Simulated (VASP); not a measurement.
Here is a VASP 6.6.1 calculation.

INCAR

```
PREC = Accurate
ENCUT = 500
EDIFF = 1E-6
ISMEAR = 0
SIGMA = 0.1
LREAL = False
LASPH = True
NELM = 120
ALGO = Normal
ISIF = 2
LWAVE = False
LCHARG = False
GGA = PE
NBANDS = 26
GGA_COMPAT = False
```

The input KPOINTS:

```
regular mesh
0
Gamma
  6 6 4
```

The input POSCAR:

```
Ca2HfI
1.0
    5.9982641684      0.0000000034      0.0000000000
   -2.9991320872      5.1946491467      0.0000000000
    0.0000000000      0.0000000000      5.6250750322
Ca Hf I
2 1 1
Direct
    0.3333333333      0.6666666667      0.5000000000
    0.6666666667      0.3333333333      0.5000000000
    0.0000000000      0.0000000000      0.5000000000
    0.0000000000      0.0000000000      0.0000000000
```

Potentials or basis: VASP PAW PBE potentials, release 64 (Ca_sv, Hf_pv, I).

Run with:

```sh
$ cat potpaw_PBE.64/Ca_sv/POTCAR potpaw_PBE.64/Hf_pv/POTCAR potpaw_PBE.64/I/POTCAR > POTCAR
$ mpirun -np 1 vasp_std > vasp.out
```

**Question.** What does it give for the pressure?

**Answer.** 0.2 GPa.

**Question.** Estimate the band gap on the k mesh.

**Answer.** Zero (an odd number of electrons rules out a gap without spin polarisation).

Stress tensor (GPa, compression positive):
```
0.36 0.00 0.00
0.00 0.36 0.00
0.00 0.00 0.01
```

Caveat: spin-orbit coupling is left out, which moves the levels of the heavy elements.

The PBE single point behind this (4 atoms in its input) needed 88 s on one MPI rank of Intel Xeon 8481C. The host was shared, so the time is rough.
